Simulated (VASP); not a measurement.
# AgB2 (P6/mmm) in VASP: a series of runs, part 2 of 2

VASP 6.6.1.

## Step 4: Single point, BLYP+D3(BJ) (10.93 Å³/atom)

This run uses another cell than the first one, of 10.93 Å³/atom.

The input, INCAR:

```
SYSTEM = AgB2
PREC = Accurate
ENCUT = 520
EDIFF = 1E-7
ISMEAR = 0
SIGMA = 0.05
LREAL = .FALSE.
LASPH = .TRUE.
NELM = 60
ALGO = Normal
ISIF = 2
LWAVE = .FALSE.
LCHARG = .TRUE.
GGA = B5
ALDAX = 1.0
AGGAX = 1.0
AGGAC = 1.0
ALDAC = 0.0
IVDW = 12
VDW_S6 = 1.0
VDW_S8 = 2.6996
VDW_A1 = 0.4298
VDW_A2 = 4.2359
LELF = .TRUE.
LVHAR = .TRUE.
NBANDS = 16
```

The input, KPOINTS:

```
Automatic mesh
0
G
  10 10 8
  0 0 0
```

The input, POSCAR:

```
AgB2
1.0
    3.0000250358      0.0000000000      0.0000000000
   -1.5000125179      2.5980978930      0.0000000000
    0.0000000000      0.0000000000      4.2065711644
Ag B
1 2
Direct
    0.0000000000      0.0000000000      0.0000000000
    0.3333333333      0.6666666667      0.5000000000
    0.6666666667      0.3333333333      0.5000000000
```

Potentials or basis: VASP PAW PBE potentials, release 64 (Ag, B).

Command:

```console
$ cat potpaw_PBE.64/Ag/POTCAR potpaw_PBE.64/B/POTCAR > POTCAR
$ mpirun -np 1 vasp_std > vasp.out
```

OUTCAR:

```text
SYSTEM = AgB2
   PREC = Accurate
   ENCUT = 520
   EDIFF = 1E-7
   ISMEAR = 0
   LREAL = .FALSE.
   LASPH = .TRUE.
   NELM = 60
   ISIF = 2
   GGA = B5
   IVDW = 12
 IVDW          = 12

 ion  position               nearest neighbor table
   1  0.000  0.000  0.000-   2 2.72   3 2.72   2 2.72   3 2.72   3 2.72   3 2.72   2 2.72   2 2.72
                             3 2.72   3 2.72   2 2.72   2 2.72
   2  0.333  0.667  0.500-   3 1.73   3 1.73   3 1.73   1 2.72   1 2.72   1 2.72   1 2.72   1 2.72
                             1 2.72
   3  0.667  0.333  0.500-   2 1.73   2 1.73   2 1.73   1 2.72   1 2.72   1 2.72   1 2.72   1 2.72
                             1 2.72

  LATTYP: Found a hexagonal cell.
 ALAT       =     3.0000250358
 C/A-ratio  =     1.4021786866

  Lattice vectors:

 A1 = (   3.0000250358,   0.0000000000,   0.0000000000)
 A2 = (  -1.5000125179,   2.5980978930,   0.0000000000)
 A3 = (   0.0000000000,   0.0000000000,   4.2065711644)

Analysis of symmetry for initial positions (statically):
=====================================================================
 Subroutine PRICEL returns:
 Original cell was already a primitive cell.

 Routine SETGRP: Setting up the symmetry group for a
 hexagonal supercell.

 Subroutine GETGRP returns: Found 24 space group operations
[... 173 lines left out ...]
 Fermi energy:         7.2000928250

 k-point     1 :       0.0000    0.0000    0.0000
  band No.  band energies     occupation
      1      -4.5508      2.00000
      2       1.5361      2.00000
      3       2.4656      2.00000
      4       2.4656      2.00000
      5       3.3954      2.00000
      6       3.3954      2.00000
[... 433 lines left out ...]
      3       1.7522      2.00000
      4       1.9049      2.00000
      5       2.8740      2.00000
      6       3.7959      2.00000
[... 8 lines left out ...]
     15      20.6305      0.00000
     16      23.0459      0.00000

 [... further k-points ...]

------------------------ aborting loop because EDIFF is reached ----------------------------------------

 Edisp (eV)   -2.08629

 E8    (eV) :    -1.4569

  FORCE on cell =-STRESS in cart. coord.  units (eV):
  Direction    XX          YY          ZZ          XY          YZ          ZX
  --------------------------------------------------------------------------------------
  -------------------------------------------------------------------------------------
  Total      -1.01174    -1.01174    -0.98945     0.00000    -0.00000     0.00000
  in kB     -49.43926   -49.43926   -48.34983     0.00000    -0.00000     0.00000
  external pressure =      -49.08 kB  Pullay stress =        0.00 kB

 VOLUME and BASIS-vectors are now :
 -----------------------------------------------------------------------------
  energy-cutoff  :      520.00
  volume of cell :       32.79
      direct lattice vectors                 reciprocal lattice vectors
     3.000025036  0.000000000  0.000000000     0.333330552  0.192448484  0.000000000
    -1.500012518  2.598097893  0.000000000     0.000000000  0.384896967  0.000000000
     0.000000000  0.000000000  4.206571164     0.000000000  0.000000000  0.237723305

 POSITION                                       TOTAL-FORCE (eV/Angst)
 -----------------------------------------------------------------------------------
      0.00000      0.00000      0.00000        -0.000000      0.000000      0.000000
     -0.00000      1.73207      2.10329        -0.000000      0.000000      0.000000
      1.50001      0.86603      2.10329         0.000000      0.000000      0.000000
 -----------------------------------------------------------------------------------
    total drift:                               -0.000000      0.000000      0.000000

  FREE ENERGIE OF THE ION-ELECTRON SYSTEM (eV)
  ---------------------------------------------------
  free  energy   TOTEN  =       -14.7493012815 eV

  energy  without entropy=      -14.7485633535  energy(sigma->0) =      -14.74893232
```

stdout:

```text
POSCAR found type information on POSCAR AgB
 POSCAR found :  2 types and       3 ions
 scaLAPACK will be used
 -----------------------------------------------------------------------------
|                                                                             |
|                                                                             |
|     You enforced a specific xc type in the INCAR file but a different       |
|     I HOPE YOU KNOW WHAT YOU ARE DOING!                                     |
|                                                                             |
 -----------------------------------------------------------------------------

 LDA part: xc-table for (Slater(with rela. corr.)+VWN5), standard interpolation
 POSCAR, INCAR and KPOINTS ok, starting setup
 FFT: planning ... GRIDC
 FFT: planning ... GRID_SOFT
 FFT: planning ... GRID
 WAVECAR not read
 entering main loop
```

Run time: 32 s. Hardware: 1 thread of Intel Xeon 8481C, shared host; peak memory 0.19 GiB.

What came out:

| Item | Value |
| --- | --- |
| Free energy | -14.7493 eV |
| Pressure | -4.9 GPa |
| Band gap on the k mesh | zero (an odd number of electrons rules out a gap without spin polarisation) |
| Dispersion energy per atom | -0.695 eV |

Stress tensor (GPa, compression positive):
```
-4.94  0.00  0.00
 0.00 -4.94  0.00
 0.00  0.00 -4.83
```

Caveat: the cell stands under tension; the PAW data sets were made with another functional, which shifts forces and pressure a little; an odd number of electrons without spin polarisation forces a metal; a magnetic or distorted state may lie lower.

## Step 5: Relaxation of shape and atoms at fixed volume, PBE

This run uses another cell than the first one, of 8.42 Å³/atom.

The input, INCAR:

```
  ALGO = Normal
  EDIFF = 1E-7
  EDIFFG = -0.015
  ENCUT = 600
  GGA = PE
  IBRION = 2
  ISIF = 4
  ISMEAR = 0
  LASPH = True
  LCHARG = False
  LREAL = False
  LWAVE = False
  NELM = 60
  NSW = 60
  PREC = Accurate
  SIGMA = 0.05
```

The input, KPOINTS:

```
k-points
0
Gamma
  10 10 8
```

The input, POSCAR:

```
AgB2
1.0
    3.0000005162      0.0000000000      0.0000000000
   -1.5000002581      2.5980766583      0.0000000000
    0.0000000000      0.0000000000      3.2399987857
Ag B
1 2
Direct
    0.0000000000      0.0000000000      0.0000000000
    0.3333333333      0.6666666667      0.5000000000
    0.6666666667      0.3333333333      0.5000000000
```

Command:

```console
$ cat potpaw_PBE.64/Ag/POTCAR potpaw_PBE.64/B/POTCAR > POTCAR
$ mpirun -np 1 vasp_std > vasp.out
```

Wall time 24 s (1 thread of Intel Xeon 8481C, shared host); peak memory 0.16 GiB.

It converged, with:

```yaml
Free_energy: -13.5627 eV
Energy_gained_by_relaxing: 101.7 meV/atom
Ionic_steps: 4
Pressure_after_relaxing: 58.6 GPa
Band_gap_on_the_k_mesh: zero (an odd number of electrons rules out a gap without spin polarisation)
```

Stress tensor (GPa, compression positive):
```
58.74  0.00  0.00
 0.00 58.74  0.00
 0.00  0.00 58.38
```

The path:
```
step  energy change (eV)  largest force (eV/Å)  pressure (GPa)  volume (Å³)
   1              0.0000                0.0000           53.95        25.25
   2             -0.2372                0.0000           55.84        25.25
   3             -0.3048                0.0000           58.39        25.25
   4             -0.3050                0.0000           58.62        25.25
```

Final structure:
```
Ag B
1.0
     2.84349    0.00000    0.00000
    -1.42175    2.46254    0.00000
     0.00000    0.00000    3.60647
Ag B
1 2
Direct
  0.00000 0.00000 0.00000
  0.33333 0.66667 0.50000
  0.66667 0.33333 0.50000
```

Levels at points of the mesh, in eV from the Fermi level:
```csv
k point,band 4,band 5,band 6,band 7,band 8,band 9,band 10,band 11,band 12
"(0.00, 0.00, 0.00)",-6.03,-4.67,-4.62,-4.62,1.33,1.33,3.23,7.56,7.56
"(0.50, 0.00, 0.00)",-7.02,-5.01,-3.84,-2.74,-2.55,2.37,3.90,4.69,7.63
"(0.00, 0.00, 0.50)",-5.78,-5.64,-4.94,-4.94,0.64,0.64,9.03,9.67,9.67
"(0.50, 0.00, 0.50)",-6.27,-4.67,-3.93,-3.83,-2.06,-0.08,1.58,6.85,11.00
```

Caveat: an odd number of electrons without spin polarisation forces a metal; a magnetic or distorted state may lie lower.

## Step 6: Relaxation of shape and atoms at fixed volume, revPBE

This run uses another cell than the first one, of 8.42 Å³/atom.

The input, INCAR:

```
SYSTEM = AgB2
PREC     = Accurate       ! precision mode
ENCUT    = 600            ! plane-wave cutoff, eV
EDIFF    = 1E-6           ! SCF threshold, eV
ISMEAR   = 0              ! smearing method
SIGMA    = 0.05           ! smearing width, eV
LREAL    = .False.        ! projectors in reciprocal space
LASPH    = .True.         ! aspherical terms in the spheres
NELM     = 60             ! most SCF steps
ALGO     = Normal         ! electronic algorithm
ISIF     = 4              ! what is computed and relaxed
LWAVE    = .False.        ! write WAVECAR
LCHARG   = .False.        ! write CHGCAR
GGA      = RE             ! functional
IBRION   = 2              ! ionic algorithm
NSW      = 60             ! ionic steps
EDIFFG   = -0.02          ! ionic threshold
```

The input, KPOINTS:

```
Automatic mesh
0
Gamma
  10 10 8
  0 0 0
```

The input, POSCAR:

```
AgB2
1.0
    2.8442575057      0.0000000000      0.0000000000
   -1.4221287528      2.4631992548      0.0000000000
    0.0000000000      0.0000000000      3.6045386006
Ag B
1 2
Direct
    0.0000000000      0.0000000000      0.0000000000
    0.3333333333      0.6666666667      0.5000000000
    0.6666666667      0.3333333333      0.5000000000
```

Potentials or basis: VASP PAW PBE potentials, release 64 (Ag, B).

Command:

```console
$ cat potpaw_PBE.64/Ag/POTCAR potpaw_PBE.64/B/POTCAR > POTCAR
$ mpirun -np 1 vasp_std > vasp.out
```

OUTCAR:

```text
SYSTEM = AgB2
   PREC = Accurate
   ENCUT = 600
   EDIFF = 1E-6
   ISMEAR = 0
   LREAL = .False.
   LASPH = .True.
   NELM = 60
   ISIF = 4
   GGA = RE
   IBRION = 2
   NSW = 60
   EDIFFG = -0.02

 ion  position               nearest neighbor table
   1  0.000  0.000  0.000-   2 2.44   3 2.44   2 2.44   3 2.44   2 2.44   2 2.44   3 2.44   3 2.44
                             3 2.44   3 2.44   2 2.44   2 2.44
   2  0.333  0.667  0.500-   3 1.64   3 1.64   3 1.64   1 2.44   1 2.44   1 2.44   1 2.44   1 2.44
                             1 2.44
   3  0.667  0.333  0.500-   2 1.64   2 1.64   2 1.64   1 2.44   1 2.44   1 2.44   1 2.44   1 2.44
                             1 2.44

  LATTYP: Found a hexagonal cell.
 ALAT       =     2.8442575057
 C/A-ratio  =     1.2673038898

  Lattice vectors:

 A1 = (   2.8442575057,   0.0000000000,   0.0000000000)
 A2 = (  -1.4221287528,   2.4631992548,   0.0000000000)
 A3 = (   0.0000000000,   0.0000000000,   3.6045386006)

Analysis of symmetry for initial positions (statically):
=====================================================================
 Subroutine PRICEL returns:
[... 192 lines left out ...]
      9      11.7830      0.00000
     10      13.6956      0.00000
     11      17.9988      0.00000
     12      17.9988      0.00000
[... 331 lines left out ...]
 k-point    24 :       0.4000    0.1000    0.1250
  band No.  band energies     occupation
      1       0.1686      2.00000
      2       1.5618      2.00000
      3       3.4226      2.00000
      4       3.6214      2.00000
      5       4.8911      2.00000
      6       6.4388      2.00000
      7       7.3854      2.00000
      8       8.0308      2.00000
      9      12.0208      0.00000
     10      13.8491      0.00000
     11      16.9295      0.00000
     12      19.0293      0.00000

 [... further k-points ...]

------------------------ aborting loop because EDIFF is reached ----------------------------------------

  FORCE on cell =-STRESS in cart. coord.  units (eV):
  Direction    XX          YY          ZZ          XY          YZ          ZX
  --------------------------------------------------------------------------------------
  -------------------------------------------------------------------------------------
  Total        9.8594007      9.8594007      9.7826559      0.0000000     -0.0000000      0.0000000
  in kB      625.5225388    625.5225387    620.6535201      0.0000000     -0.0000000      0.0000000
  external PRESSURE =     623.8995325 kB  Pullay stress =       0.0000000 kB

 VOLUME and BASIS-vectors are now :
 -----------------------------------------------------------------------------
  energy-cutoff  :      600.00
  volume of cell :       25.25
      direct lattice vectors                 reciprocal lattice vectors
     2.844257506  0.000000000  0.000000000     0.351585606  0.202988045  0.000000000
    -1.422128753  2.463199255  0.000000000     0.000000000  0.405976089  0.000000000
     0.000000000  0.000000000  3.604538601     0.000000000  0.000000000  0.277428018

 POSITION                                       TOTAL-FORCE (eV/Angst)
 -----------------------------------------------------------------------------------
      0.00000      0.00000      0.00000        -0.000000      0.000000      0.000000
     -0.00000      1.64213      1.80227         0.000000     -0.000000      0.000000
      1.42213      0.82107      1.80227        -0.000000      0.000000      0.000000
 -----------------------------------------------------------------------------------
    total drift:                               -0.000000      0.000000      0.000000

  FREE ENERGIE OF THE ION-ELECTRON SYSTEM (eV)
  ---------------------------------------------------
  free  energy   TOTEN  =       -12.5504045204 eV

  energy  without entropy=      -12.5488547400  energy(sigma->0) =      -12.54962963

 reached required accuracy - stopping structural energy minimisation
```

OSZICAR:

```text
N       E                     dE             d eps       ncg     rms          rms(c)
DAV:   1     0.835532562793E+02    0.83553E+02   -0.91153E+03  1704   0.148E+03
DAV:   2    -0.153635132892E+02   -0.98917E+02   -0.92068E+02  1840   0.293E+02
DAV:   3    -0.179248792508E+02   -0.25614E+01   -0.25382E+01  2032   0.485E+01
DAV:   4    -0.179398230106E+02   -0.14944E-01   -0.14935E-01  1852   0.371E+00
DAV:   5    -0.179399181852E+02   -0.95175E-04   -0.95162E-04  2024   0.303E-01    0.165E+01
DAV:   6    -0.129546385140E+02    0.49853E+01   -0.15666E+01  1800   0.653E+01    0.164E+01
DAV:   7    -0.126119333805E+02    0.34271E+00   -0.25282E+00  1820   0.222E+01    0.744E+00
DAV:   8    -0.125547252838E+02    0.57208E-01   -0.21226E-01  2000   0.557E+00    0.173E+00
DAV:   9    -0.125520717586E+02    0.26535E-02   -0.13072E-02  1892   0.222E+00    0.204E-01
DAV:  10    -0.125504270198E+02    0.16447E-02   -0.46734E-03  1800   0.789E-01    0.752E-02
DAV:  11    -0.125504043998E+02    0.22620E-04   -0.22655E-04  1832   0.171E-01    0.213E-02
DAV:  12    -0.125504078772E+02   -0.34775E-05   -0.23540E-05  2020   0.881E-02    0.136E-02
DAV:  13    -0.125504045639E+02    0.33133E-05   -0.80671E-06  1876   0.564E-02    0.831E-04
DAV:  14    -0.125504045204E+02    0.43510E-07   -0.41556E-07   972   0.685E-03
   1 F= -.12550405E+02 E0= -.12549630E+02  d E =-.125504E+02
```

CONTCAR:

```text
AgB2
   1.00000000000000
     2.8442575056999999    0.0000000000000000    0.0000000000000000
    -1.4221287528000000    2.4631992548000001    0.0000000000000000
     0.0000000000000000    0.0000000000000000    3.6045386006000002
  Ag              B
     1     2
Direct
     0.0000000000000000    0.0000000000000000    0.0000000000000000
     0.3333333332999970    0.6666666667000030    0.5000000000000000
     0.6666666667000030    0.3333333332999970    0.5000000000000000

  0.00000000E+00  0.00000000E+00  0.00000000E+00
  0.00000000E+00  0.00000000E+00  0.00000000E+00
  0.00000000E+00  0.00000000E+00  0.00000000E+00
```

Wall time 9.2 s (1 thread of Intel Xeon 8481C, shared host); peak memory 0.17 GiB.

Results:

```
Free energy             : -12.5504 eV
Pressure after relaxing : 62.4 GPa
Band gap on the k mesh  : zero (an odd number of electrons rules out a gap without spin polarisation)
```

Stress tensor (GPa, compression positive):
```
62.55  0.00  0.00
 0.00 62.55  0.00
 0.00  0.00 62.07
```

Final structure:
```
Ag B
1.0
     2.84426    0.00000    0.00000
    -1.42213    2.46320    0.00000
     0.00000    0.00000    3.60454
Ag B
1 2
Cartesian
  0.0000 0.0000 0.0000
  0.0000 1.6421 1.8023
  1.4221 0.8211 1.8023
```

Caveat: the PAW data sets were made with another functional, which shifts forces and pressure a little; an odd number of electrons without spin polarisation forces a metal; a magnetic or distorted state may lie lower.

## Step 7: Overview

| task | level | cell | cutoff (eV) | gap on the mesh (eV) | pressure (GPa) |
| --- | --- | --- | --- | --- | --- |
| single point | revPBE | a = 3.045, b = 3.045, c = 4.171 Å, angles 90.0, 90.0, 120.0°, 3 atoms | 520 | none | -2.5 |
| single point | revPBE | a = 3.058, b = 3.058, c = 4.217 Å, angles 90.0, 90.0, 120.0°, 3 atoms | 520 | none | -4.7 |
| single point | BLYP+D3(BJ) | a = 3.000, b = 3.000, c = 4.207 Å, angles 90.0, 90.0, 120.0°, 3 atoms | 520 | none | -4.9 |
| relaxation of shape and atoms at fixed volume | PBE | relaxed from a = 3.000, b = 3.000, c = 3.240 Å, angles 90.0, 90.0, 120.0°, 3 atoms | 600 | none | 58.6 |
| relaxation of shape and atoms at fixed volume | revPBE | relaxed from a = 2.844, b = 2.844, c = 3.605 Å, angles 90.0, 90.0, 120.0°, 3 atoms | 600 | none | 62.4 |

Alike in all rows: potentials or basis VASP PAW PBE potentials, release 64 (Ag, B); no spin polarisation; k mesh 10 × 10 × 8; smearing gaussian 0.05 eV.

Caveats: an odd number of electrons without spin polarisation forces a metal; a magnetic or distorted state may lie lower; the PAW data sets were made with another functional, which shifts forces and pressure a little (at least some runs); the cell stands under tension (at least some runs).

Absolute energies hang on the potentials; compare differences alone.
